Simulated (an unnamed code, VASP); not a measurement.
**Sb2Pt in VASP and in the unnamed code**

```
CELL_PARAMETERS angstrom
0.00000 3.66911 3.66911
3.66911 0.00000 3.66911
3.66911 3.66911 0.00000
ATOMIC_POSITIONS crystal
Sb 0.25000 0.25000 0.25000
Sb 0.75000 0.75000 0.75000
Pt 0.00000 0.00000 0.00000
```

Change from the starting cell: species swapped into the Mg2Si type (Fm-3m, No. 225).

Alike in both runs: task relaxation of cell and atoms; functional PBE; k mesh 5 × 5 × 5; occupations gaussian, width 0.2 eV; no spin polarisation.

|  | VASP | unnamed code |
| --- | --- | --- |
| version | VASP 6.6.1 | unnamed code |
| potentials or method | VASP PAW PBE potentials, release 64 (Sb, Pt) | scalar-relativistic, plane waves, PAW |
| plane-wave cutoff (eV) | 600 | 420 |
| valence electrons in the cell | 20 | 48 |

VASP gave:

| Quantity | Value |
| --- | --- |
| gap on the k mesh at the Fermi level, each at its own relaxed structure (eV) | none |
| relaxed volume (Å³/atom) | 24.51 |
| relaxed length of the cell vector where the two differ most in proportion (Å) | 4.702 |

**Question.** Estimate the unnamed code's values.

**Answer.** gap on the k mesh at the Fermi level, each at its own relaxed structure (eV): none; relaxed volume (Å³/atom): 24.45; relaxed length of the cell vector where the two differ most in proportion (Å): 4.698.

A gap of «none» marks a metal or a gap that the smearing closes. VASP's potentials hold 20 valence electrons a cell and the unnamed code's 48, so a difference there can come from the potentials and not from the codes.

Neither program's run includes spin-orbit coupling. Noted on VASP's run: the volume moved by over 15 %.

Time and hardware:

|  | VASP | unnamed code |
| --- | --- | --- |
| wall time | not given | 9.1 s |
| run on | 1 core | 1 thread |
| processor | Intel Xeon 6975P-C (Granite Rapids) | Arm Neoverse V2 |
| launch command | `mpirun -np 1 vasp_std > vasp.out` | `dft run input.yaml --threads 1 --pin off --max-ram 2560MiB --backend cpu --events-out ev --progress --plain --runs-dir out` |

Each time is that of a single run on a shared host, so it is rough. The unnamed code's time covers its whole relaxation, of 5 steps. The unnamed code was a development build.
